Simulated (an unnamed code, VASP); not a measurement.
Two plane-wave programs on Ti

File INCAR:

```
SYSTEM = Ti
PREC = Accurate ; ENCUT = 500
EDIFF = 1E-6 ; ISMEAR = 0
SIGMA = 0.15 ; LREAL = .False.
LASPH = .True. ; NELM = 120
ALGO = Normal ; ISIF = 2
LWAVE = .False. ; LCHARG = .False.
GGA = PE ; NBANDS = 25
GGA_COMPAT = .False.
```

KPOINTS

```
regular mesh
0
Gamma
  12 12 14
  0 0 0
```

POSCAR

```
Ti
1.0
    4.5790987804      0.0000000000      0.0000000000
   -2.2895493902      3.9656158702      0.0000000000
    0.0000000000      0.0000000000      2.8317615649
Ti
3
Direct
    0.0000000000      0.0000000000      0.0000000000
    0.3333333333      0.6666666667      0.4237223915
    0.6666666667      0.3333333333      0.5762776085
```

Input for the unnamed code:

```yaml
crystal:
  lattice:
    - [4.5790987804, 0.0, 0.0]
    - [-2.2895493902, 3.9656158702, 0.0]
    - [0.0, 0.0, 2.8317615649]
  atoms:
    - { symbol: Ti, position: [0.0, 0.0, 0.0] }
    - { symbol: Ti, position: [0.3333333333, 0.6666666667, 0.4237223915] }
    - { symbol: Ti, position: [0.6666666667, 0.3333333333, 0.5762776085] }
basis:
  ecutwfc: 520.0
kpoints:
  mp_grid: { grid: [12, 12, 14] }
hamiltonian:
  xc: pbe
  pseudopotentials: { kind: paw, paw: { folder: soft_1 } }
scf:
  occupations: { method: gaussian, width: 0.15 }
output:
  forces: true
  stress: true
  eigenvalues: true
```

Change from the starting cell: mode 4 frozen in at -0.216 Å and mode 5 at +0.000 Å (largest displacements).

Alike in both runs: task single point; functional PBE; k mesh 12 × 12 × 14; occupations gaussian, width 0.15 eV; no spin polarisation.

|  | VASP | unnamed code |
| --- | --- | --- |
| version | VASP 6.6.1 | unnamed code |
| potentials or method | VASP PAW PBE potentials, release 64 (Ti_sv) | scalar-relativistic, plane waves, PAW |
| plane-wave cutoff (eV) | 500 | 520 |
| valence electrons in the cell | 36 | 36 |

|  | VASP | unnamed code | unnamed code less VASP |
| --- | --- | --- | --- |
| gap on the k mesh at the Fermi level (eV) | none | none | - |
| pressure (GPa) | 0.2 | 0.5 | +0.25 |
| traceless stress, the component that is largest in VASP (GPa) | 1.16 | 1.16 | -0.005 |
| rms of the force components (eV/Å) | 0.319 | 0.321 | +0.0022 |

Atom by atom the forces differ by 0.002 eV/Å (rms over components). A gap of «none» marks a metal or a gap that the smearing closes.

Run times:

|  | unnamed code | VASP |
| --- | --- | --- |
| wall time | 16 s | not given |
| run on | 2 threads | 1 core |
| processor | Arm Neoverse N1 | Intel Xeon 6975P-C (Granite Rapids) |
| launch command | `dft run input.yaml --threads 2 --pin off --max-ram 4096MiB --backend cpu --events-out ev --progress --plain --runs-dir out` | `mpirun -np 1 vasp_std > vasp.out` |

Each time is that of a single run on a shared host, so it is rough. A time includes anything else that the run computed. The unnamed code was a development build. These times show the scale of the cost.
